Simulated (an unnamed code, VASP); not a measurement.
# Two plane-wave programs on Al2Cu3

```
CELL_PARAMETERS angstrom
-2.08396 3.60952 0.00000
2.08396 -1.20317 -4.33198
-6.25188 -3.60952 0.00000
ATOMIC_POSITIONS crystal
Al 0.65451 0.30901 0.55150
Al 0.15451 0.30901 0.05150
Al 0.84549 0.69099 0.94850
Al 0.34549 0.69099 0.44850
Cu 0.54783 0.09567 0.84928
Cu 0.04783 0.09567 0.34928
Cu 0.95217 0.90433 0.65072
Cu 0.45217 0.90433 0.15072
Cu 0.25000 0.50000 0.75000
Cu 0.75000 0.50000 0.25000
```

Alike in both runs: task single point; functional PBE; k mesh 6 × 6 × 4; occupations gaussian, width 0.2 eV; no spin polarisation.

|  | VASP | unnamed code |
| --- | --- | --- |
| version | VASP 6.6.1 | unnamed code |
| potentials or method | VASP PAW PBE potentials, release 64 (Al, Cu) | scalar-relativistic, plane waves, PAW |
| plane-wave cutoff (eV) | 520 | 420 |
| valence electrons in the cell | 78 | 126 |

The unnamed code gave:

| Quantity | Value |
| --- | --- |
| gap on the k mesh at the Fermi level (eV) | none |
| pressure (GPa) | -0.1 |
| traceless stress, the component that is largest in VASP (GPa) | 0.24 |
| rms of the force components (eV/Å) | 0.004 |

Which values does VASP return?

gap on the k mesh at the Fermi level (eV): none; pressure (GPa): 0.2; traceless stress, the component that is largest in VASP (GPa): 0.25; rms of the force components (eV/Å): 0.005.

Atom by atom the forces differ by 0.002 eV/Å (rms over components). A gap of «none» marks a metal or a gap that the smearing closes. VASP's potentials hold 78 valence electrons a cell and the unnamed code's 126, so a difference there can come from the potentials and not from the codes.

How long it took:

- unnamed code: 13 s of wall time on 1 thread of an Intel Xeon Gold 6455B (Sapphire Rapids), started by `dft run input.yaml --threads 1 --pin off --max-ram 3072MiB --backend cpu --events-out ev --progress --plain --runs-dir out`.

Each time is that of a single run on a host shared with other jobs, which can slow it. A time includes anything else that the run computed. The unnamed code was a development build. These times show the scale of the cost.
